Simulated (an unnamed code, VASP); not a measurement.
## GaN in VASP and in the unnamed code

The input POSCAR:

```
GaN
1.0
    0.0000000000      2.2976981147      2.2976981147
    2.2976981147      0.0000000000      2.2976981147
    2.2976981147      2.2976981147      0.0000000000
Ga N
1 1
Direct
    0.0000000000      0.0000000000      0.0000000000
    0.2500000000      0.2500000000      0.2500000000
```

INCAR.step1

```
PREC = Accurate ; ENCUT = 520
EDIFF = 1E-5 ; ISMEAR = -1
SIGMA = 0.05 ; LREAL = False
LASPH = True ; NELM = 100
ALGO = Normal ; ISIF = 2
LWAVE = True ; GGA = PE
NBANDS = 16
```

The input INCAR.step2:

```
PREC = Accurate ; ENCUT = 520
EDIFF = 1E-7 ; ISMEAR = -1
SIGMA = 0.05 ; LREAL = False
LASPH = True ; NELM = 100
ALGO = Normal ; ISIF = 2
LWAVE = False ; LCHARG = True
GGA = B5 ; LHFCALC = True
AEXX = 0.5 ; ALDAX = 0.5
AGGAX = 0.5 ; AGGAC = 1.0
ALDAC = 0.0 ; PRECFOCK = Normal
LELF = True ; LVHAR = True
ISTART = 1 ; NBANDS = 16
```

KPOINTS

```
Automatic mesh
0
Gamma
  5 5 5
```

The input input.yaml:

```yaml
crystal:
  lattice:
    - [0.0, 2.2976981147, 2.2976981147]
    - [2.2976981147, 0.0, 2.2976981147]
    - [2.2976981147, 2.2976981147, 0.0]
  atoms:
    - { symbol: Ga, position: [0.0, 0.0, 0.0] }
    - { symbol: "N", position: [0.25, 0.25, 0.25] }
hamiltonian:
  xc: { name: BHLYP }
  pseudopotentials: { kind: paw }
kpoints:
  mp_grid: { grid: [5, 5, 5] }
scf:
  occupations: { method: fermi_dirac, width: 0.05 }
output:
  forces: true
  stress: true
  eigenvalues: true
  write_density: true
  write_potential: true
  elf: true
  volumetric_format: npy
```

Alike in both runs: task single point; functional BHLYP; k mesh 5 × 5 × 5; occupations fermi-dirac, width 0.05 eV; no spin polarisation.

|  | VASP | unnamed code |
| --- | --- | --- |
| version | VASP 6.6.1 | unnamed code |
| potentials or method | VASP PAW PBE potentials, release 64 (Ga_d, N) | unnamed-code PAW |
| plane-wave cutoff (eV) | 520 | 420 |
| valence electrons in the cell | 18 | 18 |

The unnamed code gave:

| Property | Result |
| --- | --- |
| gap on the k mesh at the Fermi level (eV) | 5.41 |
| least direct gap on the mesh (eV) | 5.41 |
| pressure (GPa) | -12.6 |

Task: Estimate VASP's values.

Result: gap on the k mesh at the Fermi level (eV): 5.48; least direct gap on the mesh (eV): 5.48; pressure (GPa): -11.6.

VASP's potentials were made for PBE, not for BHLYP.

The k mesh is coarse, so the values compare programs but aren't converged. Noted on the unnamed code's run: odd divisions of the mesh miss points on the zone boundary, where band edges often lie, so the gap on the mesh can be too wide.

Time and hardware:

|  | VASP | unnamed code |
| --- | --- | --- |
| wall time | not given | 7 s |
| run on | 1 core | 2 threads |
| processor | Intel Xeon 6975P-C (Granite Rapids) | Arm Neoverse V2 |
| launch command | `mpirun -np 1 vasp_std > vasp.out` | `dft run input.yaml --threads 2 --pin off --max-ram 5632MiB --backend cpu --events-out ev --progress --plain --runs-dir out` |

Each time is that of a single run on a shared host, so it is rough. A time includes anything else that the run computed. The unnamed code was a development build. These times show the scale of the cost.
